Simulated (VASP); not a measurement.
Wanted: the native input for a VASP 6.6.1 run.

```yaml
Task: single point
Functional: PBE
Potentials_or_basis: VASP PAW PBE potentials, release 64 (Si, O, K_sv)
Cutoff: 600 eV
k_mesh: 4 × 4 × 4
Occupations: fermi-dirac, width 0.1 eV
Spin: no spin polarisation
Dipole_correction: no
Further_INCAR_settings: ALGO = Normal; EDIFF = 1e-06; NBANDS = 26
```

The structure of K3SiO lies in POSCAR:

```
K3SiO
1.0
    5.3775847536      0.0000000000      0.0000000000
    0.0000000000      5.3775847536      0.0000000000
    0.0000000000      0.0000000000      5.3775847536
Si O K
1 1 3
Direct
    0.0000000000      0.0000000000      0.0000000000
    0.5000000000      0.5000000000      0.5000000000
    0.5000000000      0.5000000000      0.0000000000
    0.0000000000      0.5000000000      0.5000000000
    0.5000000000      0.0000000000      0.5000000000
```

These files were run (other wordings do the same):

INCAR

```
SYSTEM = K3SiO
PREC     = Accurate       ! precision mode
ENCUT    = 600            ! plane-wave cutoff, eV
EDIFF    = 1E-6           ! SCF threshold, eV
ISMEAR   = -1             ! smearing method
SIGMA    = 0.1            ! smearing width, eV
LREAL    = .FALSE.        ! projectors in reciprocal space
LASPH    = .TRUE.         ! aspherical terms in the spheres
NELM     = 120            ! most SCF steps
ALGO     = Normal         ! electronic algorithm
ISIF     = 2              ! what is computed and relaxed
LWAVE    = .FALSE.        ! write WAVECAR
LCHARG   = .FALSE.        ! write CHGCAR
GGA      = PE             ! functional
NBANDS   = 26             ! bands
GGA_COMPAT= .FALSE.
```

KPOINTS

```
regular mesh
0
G
  4 4 4
  0 0 0
```

Potentials or basis: VASP PAW PBE potentials, release 64 (Si, O, K_sv).

Run with:

```sh
$ cat potpaw_PBE.64/Si/POTCAR potpaw_PBE.64/O/POTCAR potpaw_PBE.64/K_sv/POTCAR > POTCAR
$ mpirun -np 1 vasp_std > vasp.out
```

It gave:

```json
{
  "Pressure": "-0.1 GPa",
  "Band gap on the k mesh": "zero (an odd number of electrons rules out a gap without spin polarisation)"
}
```

Run time: 71 s on 1 thread of Intel Xeon 8481C, with other jobs on the host, peak memory 0.32 GiB.
